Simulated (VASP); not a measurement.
Wanted: the native input for a VASP 6.6.1 run.

| Property | Result |
| --- | --- |
| Task | single point |
| Functional | PBEsol |
| Dispersion | D3(BJ) |
| Potentials or basis | VASP PAW PBE potentials, release 64 (In_d, Sb) |
| Cutoff | 520 eV |
| k mesh | 12 × 12 × 6 |
| Occupations | gaussian, width 0.1 eV |
| Spin | no spin polarisation |
| Dipole correction | no |
| Further INCAR settings | ALGO = Fast; EDIFF = 1e-06; NBANDS = 40 |

The structure of In2Sb lies in POSCAR:

```
In2Sb
1.0
    5.2544390360      0.0000000000      0.0000000000
   -2.6272195180      4.5504776878      0.0000000000
    0.0000000000      0.0000000000      6.2801097608
In Sb
4 2
Direct
    0.6666666667      0.3333333333      0.2500000000
    0.3333333333      0.6666666667      0.7500000000
    0.0000000000      0.0000000000      0.5000000000
    0.0000000000      0.0000000000      0.0000000000
    0.6666666667      0.3333333333      0.7500000000
    0.3333333333      0.6666666667      0.2500000000
```

These files were run (other wordings do the same):

INCAR

```
ALGO     = Fast           # electronic algorithm
EDIFF    = 1E-6           # SCF threshold, eV
ENCUT    = 520            # plane-wave cutoff, eV
GGA      = PS             # functional
ISIF     = 2              # what is computed and relaxed
ISMEAR   = 0              # smearing method
IVDW     = 12             # dispersion correction
LASPH    = T              # aspherical terms in the spheres
LCHARG   = F              # write CHGCAR
LREAL    = F              # projectors in reciprocal space
LWAVE    = F              # write WAVECAR
NBANDS   = 40             # bands
NELM     = 80             # most SCF steps
PREC     = Accurate       # precision mode
SIGMA    = 0.1            # smearing width, eV
```

KPOINTS

```
k-points
0
Gamma
  12 12 6
```

Potentials or basis: VASP PAW PBE potentials, release 64 (In_d, Sb).

The run is started by

```bash
$ cat potpaw_PBE.64/In_d/POTCAR potpaw_PBE.64/Sb/POTCAR > POTCAR
$ mpirun -np 1 vasp_std > vasp.out
```

Results of the run:

| Property | Result |
| --- | --- |
| Pressure | -0.3 GPa |
| Band gap on the k mesh | zero (bands 31 and 32 overlap by 2.47 eV) |
| Dispersion energy per atom | -0.429 eV |

Caveat: three body term missing; the PAW data sets were made with another functional, which shifts forces and pressure a little; spin-orbit coupling is left out, which moves the levels of the heavy elements.

It took 5.3 min on 1 thread of AMD EPYC 9R45 (Zen 5), on a shared host, peak memory 0.48 GiB.
